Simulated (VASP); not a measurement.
# SnS2 (Berndtite-2T): single point with PBEsol

SnS2 (Berndtite-2T):

```
Sn S
1.0
     3.61458    0.00000    0.00000
    -1.80729    3.13032    0.00000
     0.00000    0.00000    5.82862
Sn S
1 2
Cartesian
  0.0000 0.0000 0.0000
  1.8073 1.0434 4.3715
  0.0000 2.0869 1.4572
```

This cell differs from its parent crystal: volume scaled by 0.98.

| Property | Result |
| --- | --- |
| Program | VASP 6.6.1 |
| Task | single point |
| Functional | PBEsol |
| Potentials or basis | VASP PAW PBE potentials, release 64 (Sn_d, S) |
| Cutoff | 500 eV |
| k mesh | 8 × 8 × 5 |
| Occupations | fermi-dirac, width 0.05 eV |
| Spin | no spin polarisation |

```yaml
Pressure: 2.9 GPa
Largest_force: 0.305 eV/Å
Band_gap_on_the_k_mesh: 1.43 eV, indirect (least direct gap 1.92 eV)
```

Forces in eV/Å, atoms in the order of the input:
```
Sn   0.000  0.000  0.000
S    0.000  0.000 -0.305
S    0.000  0.000  0.305
```

Levels at points of the mesh, in eV from the valence-band top:
```tsv
k point	band 10	band 11	band 12	band 13	band 14	band 15	band 16	band 17
(0.00, 0.00, 0.00)	-0.68	-0.38	-0.38	0.00	2.03	3.54	5.42	5.42
(0.50, 0.00, 0.00)	-2.89	-2.68	-1.13	-0.30	1.69	4.39	5.79	6.12
```

Wall time 35 s on 1 thread of Intel(R) Xeon(R) Platinum 8375C CPU @ 2.90GHz (Ice Lake) (shared host), peak memory 0.2 GiB.

Caveat: the PAW data sets were made with another functional, which shifts forces and pressure a little; spin-orbit coupling is left out, which moves the levels of the heavy elements; this functional lacks dispersion, which binds the layers, so the pressure and a relaxed spacing across them are unreliable. A k mesh can miss the band edges.
